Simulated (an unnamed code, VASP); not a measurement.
# BiTe4: VASP beside the unnamed code

INCAR

```
ALGO = Normal
EDIFF = 1E-6
ENCUT = 520
GGA = PE
ISIF = 2
ISMEAR = 0
LASPH = T
LCHARG = T
LELF = T
LREAL = F
LVHAR = T
LWAVE = F
NBANDS = 28
NELM = 60
PREC = Accurate
SIGMA = 0.1
```

KPOINTS

```
k-points
0
Gamma
  4 4 4
```

File POSCAR:

```
BiTe4
1.0
   -3.4370013000      3.4370013000      3.4370013000
    3.4370013000     -3.4370013000      3.4370013000
    3.4370013000      3.4370013000     -3.4370013000
Bi Te
1 4
Direct
    0.0000000000      0.0000000000      0.0000000000
    0.5000000000      0.5000000000      0.5000000000
    0.5000000000      0.0000000000      0.0000000000
    0.0000000000      0.0000000000      0.5000000000
    0.0000000000      0.5000000000      0.0000000000
```

Input for the unnamed code:

```yaml
crystal:
  lattice:
    - [-3.4370013, 3.4370013, 3.4370013]
    - [3.4370013, -3.4370013, 3.4370013]
    - [3.4370013, 3.4370013, -3.4370013]
  atoms:
    - { symbol: Bi, position: [0.0, 0.0, 0.0] }
    - { symbol: Te, position: [0.5, 0.5, 0.5] }
    - { symbol: Te, position: [0.5, 0.0, 0.0] }
    - { symbol: Te, position: [0.0, 0.0, 0.5] }
    - { symbol: Te, position: [0.0, 0.5, 0.0] }
basis:
  ecutwfc: 420
kpoints:
  mp_grid: { grid: [4, 4, 4] }
hamiltonian:
  xc: pbe
scf:
  occupations: { method: gaussian, width: 0.1 }
  lower_state_search: "off"
output:
  forces: true
  stress: true
  eigenvalues: true
```

Change from the starting cell: species swapped into the Hg4Pt type (Im-3m, No. 229).

Alike in both runs: task single point; functional PBE; k mesh 4 × 4 × 4; occupations gaussian, width 0.1 eV; no spin polarisation.

```csv
,VASP,unnamed code
version,VASP 6.6.1,unnamed code
potentials or method,"VASP PAW PBE potentials, release 64 (Bi_d, Te)","scalar-relativistic, plane waves, PAW"
plane-wave cutoff (eV),520,420
valence electrons in the cell,39,79
```

The unnamed code gave:

```
gap on the k mesh at the Fermi level (eV) : none
pressure (GPa)                            : 8.3
```

Question: What did VASP give for the same quantities?

Answer: gap on the k mesh at the Fermi level (eV): none; pressure (GPa): 8.2.

A gap of «none» marks a metal or a gap that the smearing closes. VASP's potentials hold 39 valence electrons a cell and the unnamed code's 79, so a difference there can come from the potentials and not from the codes.

Neither program's run includes spin-orbit coupling.

How long it took:

- unnamed code: 9.4 s of wall time on 1 thread of an Intel Xeon at 2.5 GHz (Skylake/Cascade Lake), started by `dft run input.yaml --threads 1 --pin off --max-ram 2560MiB --backend cpu --events-out ev --progress --plain --runs-dir out`.

Each time is that of a single run on a host shared with other jobs, which can slow it. A run may also have computed things that aren't shown. The unnamed code was a development build.
